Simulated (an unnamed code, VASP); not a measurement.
**Two plane-wave programs on ZnS**

```
CELL_PARAMETERS angstrom
0.00000 2.64819 2.64819
2.64819 0.00000 2.64819
2.64819 2.64819 0.00000
ATOMIC_POSITIONS crystal
Zn 0.00000 0.00000 0.00000
S 0.75000 0.75000 0.75000
```

Alike in both runs: functional LDA; k mesh 10 × 10 × 10; occupations gaussian, width 0.02 eV; no spin polarisation.

The unnamed code relaxed the structure, and its values are those at the end. VASP's run is a single point on that final structure, the one shown.

|  | VASP | unnamed code |
| --- | --- | --- |
| version | VASP 6.6.1 | unnamed code |
| potentials or method | VASP PAW LDA potentials, release 64 (Zn, S), cutoff 520 eV | scalar-relativistic, plane waves, PAW |
| valence electrons in the cell | 18 | 18 |

VASP gave:

```
gap on the k mesh at the Fermi level (eV) : 2.16
least direct gap on the mesh (eV)         : 2.16
pressure (GPa)                            : 0.3
```

Question: Estimate the unnamed code's values.

Answer: gap on the k mesh at the Fermi level (eV): 2.12; least direct gap on the mesh (eV): 2.12; pressure (GPa): 0.0.

LDA's correlation is that of Perdew and Zunger in VASP and of Perdew and Wang (1992) in the unnamed code.

Run times:

- unnamed code: 20 s of wall time on 2 threads of an Intel Xeon Platinum 8259CL (Skylake/Cascade Lake), started by `dft run input.yaml --threads 2 --pin off --max-ram 6144MiB --backend cpu --events-out ev --progress --plain --runs-dir out`.

Each run was timed once on a shared host, so it is rough. The unnamed code's time covers its whole relaxation, of 5 steps. The unnamed code was a development build. These times show the scale of the cost.
